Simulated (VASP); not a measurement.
A run of VASP 6.6.1 is set up as follows.

The input INCAR:

```
  PREC = Accurate
  ENCUT = 500
  EDIFF = 1E-7
  ISMEAR = 0
  SIGMA = 0.2
  LREAL = F
  LASPH = T
  NELM = 120
  ALGO = Normal
  ISIF = 3
  LWAVE = F
  LCHARG = F
  GGA = PE
  IBRION = 2
  NSW = 36
  EDIFFG = -0.08
  GGA_COMPAT = F
  NELMIN = 4
```

The input KPOINTS:

```
Automatic mesh
0
Gamma
  3 3 3
```

The input POSCAR:

```
B3As5
1.0
    3.3645593100      1.9425292300      4.3255788600
   -3.3645593100      1.9425292300      4.3255788600
    0.0000000000     -3.8850584500      4.3255788600
B As
3 5
Direct
    0.4452308600      0.1372490100      0.4452308600
    0.4452308600      0.4452308600      0.1372490100
    0.1372490100      0.4452308600      0.4452308600
    0.1946093400      0.8276595700      0.1946093400
    0.1946093400      0.1946093400      0.8276595700
    0.8276595700      0.1946093400      0.1946093400
    0.2604615500      0.2604615500      0.2604615500
    0.5092245400      0.5092245400      0.5092245400
```

Potentials or basis: VASP PAW PBE potentials, release 64 (B, As).

Run with:

```bash
$ cat potpaw_PBE.64/B/POTCAR potpaw_PBE.64/As/POTCAR > POTCAR
$ mpirun -np 1 vasp_std > vasp.out
```

**Question.** Predict the relaxed cell.

**Answer.** a = 7.273 Å, b = 7.273 Å, c = 7.273 Å, α = 64.22°, β = 64.22°, γ = 64.22°.

**Question.** Predict the band gap on the k mesh.

**Answer.** 1.59 eV.

**Question.** What does it give for the space group after relaxing (to 0.1 Å)?

**Answer.** R3m (No. 160).

**Question.** Estimate the relaxed volume.

**Answer.** 37.16 Å³/atom.

Final structure:
```xyz
8
Lattice="3.8663 2.2322 5.7418 -3.8663 2.2322 5.7418 0.0000 -4.4644 5.7418" Properties=species:S:1:pos:R:3 pbc="T T T"
B     1.0729   -0.6194    6.0285
B     0.0000    1.2389    6.0285
B    -1.0729   -0.6194    6.0285
As   -1.8147    1.0477    7.0137
As    0.0000   -2.0955    7.0137
As    1.8147    1.0477    7.0137
As    0.0000    0.0000    4.3977
As    0.0000    0.0000    8.3979
```

Caveat: the volume moved by over 15 % at a fixed basis, so the end points are rough. A k mesh can miss the band edges.

The PBE cell relaxation behind this (8 atoms in its input) needed 18 min of wall time on one MPI rank of Intel Xeon 8481C. The host was shared with other jobs, which can slow a run.
